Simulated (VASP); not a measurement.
# HPbNO4 (P1) in VASP: further runs, part 2 of 2

VASP 6.6.1. The steps go on from the part before.

## (3) Single point, LDA

This run uses another cell than the first one, of 12.73 Å³/atom.

INCAR

```
PREC = Accurate
ENCUT = 520
EDIFF = 1E-6
ISMEAR = -1
SIGMA = 0.05
LREAL = False
LASPH = True
NELM = 80
ALGO = Normal
ISIF = 2
LWAVE = False
LCHARG = True
LELF = True
LVHAR = True
NBANDS = 31
```

KPOINTS

```
regular mesh
0
Gamma
  5 5 3
```

POSCAR

```
HPbNO4
1.0
    4.0730848822      0.1368380981      0.1727252693
    1.8906595179      3.6370480945      0.0866668832
    1.7331150643      1.1146371252      6.1993814708
H Pb N O
1 1 1 4
Direct
    0.9033082309      0.6810050468      0.6102697437
    0.1342558515      0.9481113249      0.8833628336
    0.2553153251      0.2829281435      0.3086312271
    0.8346762981      0.6563555380      0.7727247643
    0.3911809870      0.2031469206      0.1182105049
    0.3075805026      0.0225438114      0.4678276282
    0.0724128048      0.6217092148      0.3304732981
```

Potentials or basis: VASP PAW LDA potentials, release 64 (H, Pb_d, N, O).

Command:

```bash
cat potpaw_LDA.64/H/POTCAR potpaw_LDA.64/Pb_d/POTCAR potpaw_LDA.64/N/POTCAR potpaw_LDA.64/O/POTCAR > POTCAR
mpirun -np 1 vasp_std > vasp.out
```

OUTCAR:

```text
PREC = Accurate
   ENCUT = 520
   EDIFF = 1E-6
   ISMEAR = -1
   LREAL = False
   LASPH = True
   NELM = 80
   ISIF = 2

 ion  position               nearest neighbor table
   1  0.903  0.681  0.610-   4 1.00
   2  0.134  0.948  0.883-   4 2.44   4 2.45   4 2.51   6 2.55   5 2.75   5 2.75   5 2.81   7 2.82

   3  0.255  0.283  0.309-   6 1.24   7 1.24   5 1.26
   4  0.835  0.656  0.773-   1 1.00   2 2.44   2 2.45   2 2.51
   5  0.391  0.203  0.118-   3 1.26   2 2.75   2 2.75   2 2.81
   6  0.308  0.023  0.468-   3 1.24   2 2.55
   7  0.072  0.622  0.330-   3 1.24   2 2.82

  Warning from LATTYP: Got some problem with cell dimensions!
  Tried to take original basis but could not verify dimensions!
  LATTYP: Found a triclinic cell.
 ALAT       =     7.7800494193
 B/A-ratio  =     1.1409646506
 C/A-ratio  =     1.5283718619
 COS(alpha) =     0.0013919809
 COS(beta)  =     0.4500582415
 COS(gamma) =     0.8870035100

  Lattice vectors:

 A1 = (  -3.9155404286,   2.3855728712,  -6.2854398569)
 A2 = (  -2.0248809107,   6.0226209657,  -6.1987729737)
 A3 = (  -5.5144341001,  -8.3887333142,  -6.3727152372)

Analysis of symmetry for initial positions (statically):
=====================================================================
 Subroutine PRICEL returns:
 Original cell was already a primitive cell.

 Routine SETGRP: Setting up the symmetry group for a
 triclinic supercell.

 Subroutine GETGRP returns: Found  1 space group operations
 (whereof  1 operations were pure point group operations)
 out of a pool of  2 trial point group operations.

The static configuration has the point symmetry C_1 .

Analysis of symmetry for dynamics (positions and initial velocities):
=====================================================================
 Subroutine PRICEL returns:
 Original cell was already a primitive cell.

[... 139 lines left out ...]
  Fermi-wavevector in a.u.,A,eV,Ry     =   1.293822  2.444969 22.775811  1.673975
  Thomas-Fermi vector in A             =   2.425443
   LORBIT       =      0    0 simple, 1 ext, 2 COOP (PROOUT), +10 PAW based schemes
   GGA     = CA    functional components
   LHFCALC =     F    Hartree Fock is set to
   AEXX    =    0.0000 exact exchange contribution
   IVDW    =     0    specifies the selected vdW correction
   LEPSILON=     F    determine dielectric tensor
   LRPA    =     F    only Hartree local field effects (RPA)
 non-spin polarized calculation
  energy-cutoff  :      520.00
  volume of cell :       89.14
 maximum number of plane-waves:      2423
 NGX is ok and might be reduce to    30

 number of electron      43.9999987 magnetization

 Free energy of the ion-electron system (eV)
  ---------------------------------------------------
  ext. energy  EPLUGINS =         0.00000000
  ---------------------------------------------------
  free energy    TOTEN  =       -44.84820532 eV

  energy without entropy =      -44.84820532  energy(sigma->0) =      -44.84820532

 E-fermi :   2.9455     XC(G=0):  -9.8734

 val. band max:        1.8410821283   @ k =  -0.4000   0.2000   0.3333
 cond. band min:       4.2933072490   @ k =  -0.2000   0.4000   0.3333
 fundamental gap:      2.4522251207
 Fermi energy:         2.9455215048

 k-point     1 :       0.0000    0.0000    0.0000
  band No.  band energies     occupation
      1     -24.7804      2.00000
      2     -19.1688      2.00000
      3     -18.9261      2.00000
      4     -15.9264      2.00000
      5     -13.3044      2.00000
      6     -13.3008      2.00000
[... 805 lines left out ...]
     30      12.3497      0.00000
     31      14.0531      0.00000

 [... further k-points ...]

------------------------ aborting loop because EDIFF is reached ----------------------------------------

  FORCE on cell =-STRESS in cart. coord.  units (eV):
  Direction    XX          YY          ZZ          XY          YZ          ZX
  --------------------------------------------------------------------------------------
  -------------------------------------------------------------------------------------
  Total       -0.0795059      1.2257633      1.2691286     -0.0542444     -0.0861405     -0.0511706
  in kB       -1.4290779     22.0324821     22.8119514     -0.9750151     -1.5483323     -0.9197655
  external PRESSURE =      14.4717852 kB  Pullay stress =       0.0000000 kB

 VOLUME and BASIS-vectors are now :
 -----------------------------------------------------------------------------
  energy-cutoff  :      520.00
  volume of cell :       89.14
      direct lattice vectors                 reciprocal lattice vectors
     4.073084882  0.136838098  0.172725269     0.251871454 -0.129809495 -0.047074330
     1.890659518  3.637048094  0.086666883    -0.007357124  0.279923017 -0.048272855
     1.733115064  1.114637125  6.199381471    -0.006914713 -0.000296590  0.163292836

 POSITION                                       TOTAL-FORCE (eV/Angst)
 -----------------------------------------------------------------------------------
      6.02447      3.28068      3.99834         0.006995     -0.010909     -0.171288
      3.87036      4.45133      5.58166         0.000340      0.006214      0.012590
      2.10974      1.40797      1.98194         0.008466     -0.058997     -0.108647
      5.97987      3.36272      4.99147        -0.006413      0.009761      0.136084
      2.18227      0.92415      0.81800         0.033617     -0.226518     -0.544047
      2.10622      0.64554      2.95532        -0.003354     -0.438356      0.583871
      2.04313      2.63945      2.11512        -0.039651      0.718805      0.091437
 -----------------------------------------------------------------------------------
    total drift:                                0.000065     -0.001010      0.001162

  FREE ENERGIE OF THE ION-ELECTRON SYSTEM (eV)
  ---------------------------------------------------
  free  energy   TOTEN  =       -44.8482053229 eV

  energy  without entropy=      -44.8482053228  energy(sigma->0) =      -44.84820532
```

OSZICAR:

```text
N       E                     dE             d eps       ncg     rms          rms(c)
DAV:   1     0.471237276253E+03    0.47124E+03   -0.21897E+04  2356   0.156E+03
DAV:   2     0.560368740439E+01   -0.46563E+03   -0.43340E+03  2621   0.423E+02
DAV:   3    -0.476805614486E+02   -0.53284E+02   -0.52165E+02  2898   0.154E+02
DAV:   4    -0.496602180983E+02   -0.19797E+01   -0.19708E+01  2854   0.317E+01
DAV:   5    -0.497365961735E+02   -0.76378E-01   -0.76352E-01  3211   0.621E+00    0.145E+01
DAV:   6    -0.450895837925E+02    0.46470E+01   -0.16318E+01  3658   0.297E+01    0.568E+00
DAV:   7    -0.449488970891E+02    0.14069E+00   -0.15594E+00  2685   0.734E+00    0.332E+00
DAV:   8    -0.448606363401E+02    0.88261E-01   -0.41777E-01  2977   0.444E+00    0.929E-01
DAV:   9    -0.448476079699E+02    0.13028E-01   -0.56677E-02  3372   0.188E+00    0.340E-01
DAV:  10    -0.448480534307E+02   -0.44546E-03   -0.97623E-03  3184   0.675E-01    0.150E-01
DAV:  11    -0.448481280558E+02   -0.74625E-04   -0.98904E-04  3302   0.245E-01    0.580E-02
DAV:  12    -0.448481879804E+02   -0.59925E-04   -0.24205E-04  3137   0.111E-01    0.187E-02
DAV:  13    -0.448482012797E+02   -0.13299E-04   -0.34443E-05  2856   0.397E-02    0.103E-02
DAV:  14    -0.448482051977E+02   -0.39180E-05   -0.13420E-05  3177   0.244E-02    0.641E-03
DAV:  15    -0.448482053229E+02   -0.12524E-06   -0.18805E-06  2256   0.111E-02
   1 F= -.44848205E+02 E0= -.44848205E+02  d E =-.724614E-10
```

It took 55 s on 1 thread of Intel Xeon 6975P-C (Granite Rapids), shared host; peak memory 0.23 GiB.

What came out:

```yaml
Free_energy: -44.8482 eV
Pressure: 1.4 GPa
Largest_force: 0.730 eV/Å
Band_gap_on_the_k_mesh: 2.45 eV (least direct gap 2.49 eV)
```

Forces on the atoms (eV/Å):
```
H    0.007 -0.011 -0.171
Pb   0.000  0.006  0.013
N    0.008 -0.059 -0.109
O   -0.006  0.010  0.136
O    0.034 -0.227 -0.544
O   -0.003 -0.438  0.584
O   -0.040  0.719  0.091
```

Caveat: the standard files for N, O and F lose accuracy on very short bonds; spin-orbit coupling is left out, which moves the levels of the heavy elements.
